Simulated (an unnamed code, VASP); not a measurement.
**Two plane-wave programs on CaSe**

```xyz
2
Lattice="0.0000 3.3000 3.3000 3.3000 0.0000 3.3000 3.3000 3.3000 0.0000" Properties=species:S:1:pos:R:3 pbc="T T T"
Ca    0.0000    0.0000    0.0000
Se    5.0943    4.8057    4.8057
```

Change from the starting cell: all Se atoms moved +0.250 Å, as atom 2 towards its neighbour atom 1 (Ca) at 2.858 Å.

Alike in both runs: task single point; functional LDA; k mesh 6 × 6 × 6; occupations gaussian, width 0.05 eV; no spin polarisation.

```csv
,VASP,unnamed code
version,VASP 6.6.1,unnamed code
potentials or method,"VASP PAW LDA potentials, release 64 (Ca_sv, Se), cutoff 520 eV","scalar-relativistic, plane waves, PAW"
valence electrons in the cell,16,26
```

The unnamed code gave:

```
gap on the k mesh at the Fermi level (eV)                     : 2.68
least direct gap on the mesh (eV)                             : 2.86
pressure (GPa)                                                : -1.8
traceless stress, the component that is largest in VASP (GPa) : -1.94
rms of the force components (eV/Å)                            : 0.760
```

Q: What did VASP give for the same quantities?

A: gap on the k mesh at the Fermi level (eV): 2.69; least direct gap on the mesh (eV): 2.88; pressure (GPa): -1.7; traceless stress, the component that is largest in VASP (GPa): -1.99; rms of the force components (eV/Å): 0.773.

LDA's correlation is that of Perdew and Zunger in VASP and of Perdew and Wang (1992) in the unnamed code. Atom by atom the forces differ by 0.013 eV/Å (rms over components). VASP's potentials hold 16 valence electrons a cell and the unnamed code's 26, so a difference there can come from the potentials and not from the codes.

Time and hardware:

- unnamed code: 2.6 s of wall time on 1 thread (processor not recorded), started by `dft run input.yaml --threads 1 --pin off --max-ram 1228MiB --backend cpu --events-out ev --progress --plain --runs-dir out`.

Each run was timed once on a host shared with other jobs, which can slow it. A time includes anything else that the run computed. The unnamed code was a development build.
